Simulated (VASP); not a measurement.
Input of a VASP 6.6.1 run:

The input INCAR:

```
SYSTEM = Ti
PREC = Accurate ; ENCUT = 520
EDIFF = 1E-7 ; ISMEAR = 0
SIGMA = 0.15 ; LREAL = .False.
LASPH = .True. ; NELM = 150
ALGO = Normal ; ISIF = 2
LWAVE = .False. ; LCHARG = .False.
ISPIN = 2 ; MAGMOM = 0.25
LORBIT = 11 ; NUPDOWN = 0.25
LMAXMIX = 4 ; GGA = PE
NBANDS = 16
```

File KPOINTS:

```
regular mesh
0
Gamma
  20 20 20
  0 0 0
```

The input POSCAR:

```
Ti
1.0
    0.0000000000      2.0559779607      2.0559779607
    2.0559779607      0.0000000000      2.0559779607
    2.0559779607      2.0559779607      0.0000000000
Ti
1
Direct
    0.0000000000      0.0000000000      0.0000000000
```

Potentials or basis: VASP PAW PBE potentials, release 64 (Ti_sv).

The run is started by

```sh
$ cat potpaw_PBE.64/Ti_sv/POTCAR > POTCAR
$ mpirun -np 1 vasp_std > vasp.out
```

Q: What does it give for the pressure?

A: 0.0 GPa.

Caveat: the total moment is fixed, so each spin has its own Fermi level and the state may be an excited one.

Cost: the PBE single point behind this needed 49 s (wall time) on one MPI rank of Intel Xeon 6975P-C (Granite Rapids). The host was shared with other jobs.
